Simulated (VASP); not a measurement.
# VH2 (R-3m) in VASP: single point with PBEsol

Aim: the single point of VH2 with PBEsol.

Everything below comes from runs of VASP 6.6.1. Logs are shortened: lines on timing, memory, paths and dates and some standing lists are left out, and cuts for length are marked.

### 1 The cell of the first run

The structure is trigonal, space group R-3m (No. 166). The conventional cell has a = 2.982 Å, b = 2.982 Å, c = 7.583 Å, α = 90.00°, β = 90.00°, γ = 120.00°. V (site symmetry -3m) has 8 H at 1.83 to 1.90 Å within 2.4 Å. Within 2.4 Å of H (site symmetry 3m) lie 4 V at 1.83 to 1.90 Å and 6 H at 2.14 Å.

### 2 Single point, PBEsol, collinear spin, ferromagnetic start

The input, INCAR:

```
  PREC = Accurate
  ENCUT = 500
  EDIFF = 1E-6
  ISMEAR = 0
  SIGMA = 0.01
  LREAL = F
  LASPH = T
  NELM = 200
  ALGO = Normal
  ISIF = 2
  LWAVE = F
  LCHARG = F
  ISPIN = 2
  MAGMOM = 1 0 0
  LORBIT = 11
  LMAXMIX = 4
  GGA = PS
  NBANDS = 18
  GGA_COMPAT = F
```

The input, KPOINTS:

```
regular mesh
0
Gamma
  14 14 14
```

The input, POSCAR:

```
VH2
1.0
    0.0533875000      2.1621937500      2.1621937500
    2.1621937500      0.0533875000      2.1621937500
    2.1621937500      2.1621937500      0.0533875000
V H
1 2
Direct
    0.0000000000      0.0000000000      0.0000000000
    0.2500000000      0.2500000000      0.2500000000
    0.7500000000      0.7500000000      0.7500000000
```

Potentials or basis: VASP PAW PBE potentials, release 64 (V_sv, H).

The run is started by

```bash
$ cat potpaw_PBE.64/V_sv/POTCAR potpaw_PBE.64/H/POTCAR > POTCAR
$ mpirun -np 1 vasp_std > vasp.out
```

OUTCAR:

```text
PREC = Accurate
   ENCUT = 500
   EDIFF = 1E-6
   ISMEAR = 0
   LREAL = F
   LASPH = T
   NELM = 200
   ISIF = 2
   ISPIN = 2
   LORBIT = 11
   GGA = PS

 ion  position               nearest neighbor table
   1  0.000  0.000  0.000-   3 1.83   3 1.83   2 1.83   2 1.83   3 1.83   2 1.83   3 1.90   2 1.90

   2  0.250  0.250  0.250-   1 1.83   1 1.83   1 1.83   1 1.90
   3  0.750  0.750  0.750-   1 1.83   1 1.83   1 1.83   1 1.90

  LATTYP: Found a trigonal (rhomboedric) cell.
 ALAT       =     3.0582697478
 COS(alpha) =     0.5245314643

  Lattice vectors:

 A1 = (   0.0533875000,   2.1621937500,   2.1621937500)
 A2 = (   2.1621937500,   0.0533875000,   2.1621937500)
 A3 = (   2.1621937500,   2.1621937500,   0.0533875000)

Analysis of symmetry for initial positions (statically):
=====================================================================
 Subroutine PRICEL returns:
 Original cell was already a primitive cell.

 Routine SETGRP: Setting up the symmetry group for a
 trigonal (rhombohedral) supercell.

 Subroutine GETGRP returns: Found 12 space group operations
 (whereof 12 operations were pure point group operations)
 out of a pool of 12 trial point group operations.

The static configuration has the point symmetry D_3d.

Analysis of symmetry for dynamics (positions and initial velocities):
=====================================================================
 Subroutine PRICEL returns:
 Original cell was already a primitive cell.

 Routine SETGRP: Setting up the symmetry group for a
 trigonal (rhombohedral) supercell.

 Subroutine GETGRP returns: Found 12 space group operations
 (whereof 12 operations were pure point group operations)
 out of a pool of 12 trial point group operations.

The dynamic configuration has the point symmetry D_3d.

Analysis of structural, dynamic, and magnetic symmetry:
=====================================================================
 Subroutine PRICEL returns:
 Original cell was already a primitive cell.

 Routine SETGRP: Setting up the symmetry group for a
 trigonal (rhombohedral) supercell.

 Subroutine GETGRP returns: Found 12 space group operations
 (whereof 12 operations were pure point group operations)
 out of a pool of 12 trial point group operations.

The overall configuration has the point symmetry D_3d.

 Subroutine INISYM returns: Found 12 space group operations
 (whereof 12 operations are pure point group operations),
 and found     1 'primitive' translations

----------------------------------------------------------------------------------------

                                     Primitive cell

  volume of cell :      19.4682

  direct lattice vectors                    reciprocal lattice vectors
     0.053387500  2.162193750  2.162193750    -0.239992442  0.234209491  0.234209491
     2.162193750  0.053387500  2.162193750     0.234209491 -0.239992442  0.234209491
     2.162193750  2.162193750  0.053387500     0.234209491  0.234209491 -0.239992442

  length of vectors
     3.058269748  3.058269748  3.058269748     0.409028781  0.409028781  0.409028781

  position of ions in fractional coordinates (direct lattice)
     0.000000000  0.000000000  0.000000000
     0.250000000  0.250000000  0.250000000
     0.750000000  0.750000000  0.750000000

  ion indices of the primitive-cell ions
   primitive index   ion index
                 1           1
                 2           2
                 3           3

----------------------------------------------------------------------------------------

 KPOINTS: regular mesh

Automatic generation of k-mesh.
 Grid dimensions read from file:
 generate k-points for:   14   14   14

 Generating k-lattice:

  Cartesian coordinates                     Fractional coordinates (reciprocal lattice)
    -0.017142317  0.016729249  0.016729249     0.071428571  0.000000000 -0.000000000
     0.016729249 -0.017142317  0.016729249     0.000000000  0.071428571 -0.000000000
     0.016729249  0.016729249 -0.017142317     0.000000000  0.000000000  0.071428571

  Length of vectors
     0.029216341  0.029216341  0.029216341

  Shift w.r.t. Gamma in fractional coordinates (k-lattice)
     0.000000000  0.000000000  0.000000000

 Subroutine IBZKPT returns following result:
 ===========================================

 Found    288 irreducible k-points:

 Following reciprocal coordinates:
            Coordinates               Weight
  0.000000  0.000000  0.000000      1.000000
  0.071429 -0.000000 -0.000000      6.000000
  0.142857  0.000000  0.000000      6.000000
  0.214286  0.000000 -0.000000      6.000000
  0.285714  0.000000  0.000000      6.000000
  0.357143  0.000000  0.000000      6.000000
[... 16 lines left out ...]
  0.214286  0.142857  0.000000     12.000000
  0.285714  0.142857 -0.000000     12.000000
 [... further k-points ...]
   k-points           NKPTS =    288   k-points in BZ     NKDIM =    288   number of bands    NBANDS=     18
   number of dos      NEDOS =    301   number of ions     NIONS =      3
   total plane-waves  NPLWV =  13824
   dimension x,y,z NGX =    24 NGY =   24 NGZ =   24
   dimension x,y,z NGXF=    48 NGYF=   48 NGZF=   48
   ions per type =               1   2
   NGX,Y,Z   is equivalent  to a cutoff of  13.05, 13.05, 13.05 a.u.
   NGXF,Y,Z  is equivalent  to a cutoff of  26.09, 26.09, 26.09 a.u.
 SYSTEM =  unknown system
   PREC   = accura    normal or accurate (medium, high low for compatibility)
   ISTART =      0    job   : 0-new  1-cont  2-samecut
   ICHARG =      2    charge: 1-file 2-atom 10-const
   ISPIN  =      2    spin polarized calculation?
   LNONCOLLINEAR =      F non collinear calculations
   LSORBIT =      F    spin-orbit coupling
   LASPH  =      T    aspherical Exc in radial PAW
   ENCUT  =  500.0 eV  36.75 Ry    6.06 a.u.   5.58  5.58  5.58*2*pi/ulx,y,z
   NELM   =    200;   NELMIN=  2; NELMDL= -5     # of ELM steps
   EDIFF  = 0.1E-05   stopping-criterion for ELM
   LREAL  =      F    real-space projection
   EDIFFG = 0.1E-04   stopping-criterion for IOM
   NSW    =      0    number of steps for IOM
   IBRION =     -1    ionic relax: 0-MD 1-quasi-New 2-CG
   NFREE  =      0    steps in history (QN), initial steepest desc. (CG)
   ISIF   =      2    stress and relaxation
   ISYM   =      2    0-nonsym 1-usesym 2-fastsym
   POTIM  = 0.5000    time-step for ionic-motion
   TEBEG  =    0.0;   TEEND  =   0.0 temperature during run
   PSTRESS=    0.0 pullay stress
   NELECT =      15.0000    total number of electrons
   NUPDOWN=      -1.0000    fix difference up-down
   EMIN   =  10.00;   EMAX   =-10.00  energy-range for DOS
   EFERMI =   0.00;   METHOD = LEGACY
   ISMEAR =     0;   SIGMA  =   0.01  broadening in eV -4-tet -1-fermi 0-gaus
   EFERMI_NEDOS =   21; number of points for ismear=-14 and -15
   IALGO  =     38    algorithm
   IMIX   =      4    mixing-type and parameters
     AMIX     =   0.40;   BMIX     =  1.00
     AMIX_MAG =   1.60;   BMIX_MAG =  1.00
  volume/ion in A,a.u.               =       6.49        43.79
  Fermi-wavevector in a.u.,A,eV,Ry     =   1.500824  2.836145 30.646735  2.252471
  Thomas-Fermi vector in A             =   2.612274
   LORBIT       =     11    0 simple, 1 ext, 2 COOP (PROOUT), +10 PAW based schemes
   GGA     = PS    functional components
   LHFCALC =     F    Hartree Fock is set to
   AEXX    =    0.0000 exact exchange contribution
   IVDW    =     0    specifies the selected vdW correction
   LEPSILON=     F    determine dielectric tensor
   LRPA    =     F    only Hartree local field effects (RPA)
 spin polarized calculation
 Gauss-broadening in eV      SIGMA  =   0.01
  energy-cutoff  :      500.00
  volume of cell :       19.47
 maximum number of plane-waves:       531
   NGX = 11   NGY = 11   NGZ = 11

 number of electron      15.0000000 magnetization       0.0098625

 number of electron      15.0000000 magnetization      -0.0006004

 Free energy of the ion-electron system (eV)
  ---------------------------------------------------
  ext. energy  EPLUGINS =         0.00000000
  ---------------------------------------------------
  free energy    TOTEN  =       -17.01315449 eV

  energy without entropy =      -17.01307043  energy(sigma->0) =      -17.01311246

 E-fermi :   7.9302     XC(G=0): -12.2850

 val. band max:        7.9273745820   @ k =  -0.2143  -0.2143   0.0714
 cond. band min:       7.9304507666   @ k =  -0.2143   0.3571   0.0714
 fundamental gap:      0.0030761847
 Fermi energy:         7.9302187011

 spin component 1

 k-point     1 :       0.0000    0.0000    0.0000
  band No.  band energies     occupation
      1     -56.3839      1.00000
      2     -30.2298      1.00000
      3     -30.1694      1.00000
      4     -30.1694      1.00000
      5      -3.3520      1.00000
      6       6.7944      1.00000
[... 10 lines left out ...]
     17      27.4785      0.00000
     18      27.4785      0.00000
[... 463 lines left out ...]
 k-point    24 :       0.2857    0.1429   -0.0000
  band No.  band energies     occupation
      1     -56.3547      1.00000
      2     -30.3529      1.00000
      3     -30.2565      1.00000
      4     -30.2138      1.00000
      5      -1.5336      1.00000
      6       3.6199      1.00000
[... 10 lines left out ...]
     17      28.7740      0.00000
     18      29.4947      0.00000

 [... further k-points ...]

 spin component 2

 k-point     1 :       0.0000    0.0000    0.0000
  band No.  band energies     occupation
      1     -56.3845      1.00000
      2     -30.2305      1.00000
      3     -30.1701      1.00000
      4     -30.1701      1.00000
      5      -3.3521      1.00000
      6       6.7941      1.00000
[... 10 lines left out ...]
     17      27.4781      0.00000
     18      27.4781      0.00000
[... 463 lines left out ...]
 k-point    24 :       0.2857    0.1429   -0.0000
  band No.  band energies     occupation
      1     -56.3553      1.00000
      2     -30.3536      1.00000
      3     -30.2572      1.00000
      4     -30.2144      1.00000
      5      -1.5337      1.00000
      6       3.6198      1.00000
[... 10 lines left out ...]
     17      28.7737      0.00000
     18      29.4945      0.00000

 [... further k-points ...]
[... 5 lines left out ...]
  --------------------------------------------------------------------------------------
  -------------------------------------------------------------------------------------
  Total       -1.4740515     -1.4740515     -1.4740515     -0.3703302     -0.3703302     -0.3703302
  in kB     -121.3099517   -121.3099517   -121.3099517    -30.4770503    -30.4770503    -30.4770503
  external PRESSURE =    -121.3099517 kB  Pullay stress =       0.0000000 kB

 VOLUME and BASIS-vectors are now :
 -----------------------------------------------------------------------------
  energy-cutoff  :      500.00
  volume of cell :       19.47
      direct lattice vectors                 reciprocal lattice vectors
     0.053387500  2.162193750  2.162193750    -0.239992442  0.234209491  0.234209491
     2.162193750  0.053387500  2.162193750     0.234209491 -0.239992442  0.234209491
     2.162193750  2.162193750  0.053387500     0.234209491  0.234209491 -0.239992442

 POSITION                                       TOTAL-FORCE (eV/Angst)
 -----------------------------------------------------------------------------------
      0.00000      0.00000      0.00000         0.000000     -0.000000     -0.000000
      1.09444      1.09444      1.09444        -0.079330     -0.079330     -0.079330
      3.28333      3.28333      3.28333         0.079330      0.079330      0.079330
 -----------------------------------------------------------------------------------
    total drift:                               -0.000000      0.000000      0.000000

  FREE ENERGIE OF THE ION-ELECTRON SYSTEM (eV)
  ---------------------------------------------------
  free  energy   TOTEN  =       -17.0131544879 eV

  energy  without entropy=      -17.0130704277  energy(sigma->0) =      -17.01311246

 total charge

# of ion       s       p       d       tot
------------------------------------------
    1        2.211   6.217   3.162  11.589
    2        0.561   0.026   0.000   0.587
    3        0.561   0.026   0.000   0.587
--------------------------------------------------
tot          3.333   6.269   3.162  12.764

 magnetization (x)

# of ion       s       p       d       tot
------------------------------------------
    1       -0.000  -0.000  -0.000  -0.000
    2        0.000  -0.000   0.000   0.000
    3        0.000  -0.000   0.000   0.000
--------------------------------------------------
tot          0.000  -0.000  -0.000  -0.000
```

Wall time 84 s (1 thread of Intel Xeon 8259CL, shared host); peak memory 0.27 GiB.

What came out:

```
Free energy                                           : -17.0132 eV
Pressure                                              : -12.1 GPa
Largest force                                         : 0.137 eV/Å
Net moment                                            : 0.00 μB per cell
Valence electrons inside the program's atomic spheres : V 11.59; H 0.59
```

Forces on the atoms (eV/Å):
```
V    0.000  0.000  0.000
H   -0.079 -0.079 -0.079
H    0.079  0.079  0.079
```

Caveat: the cell stands under tension; the moments typed at the start vanished in this run; the PAW data sets were made with another functional, which shifts forces and pressure a little.
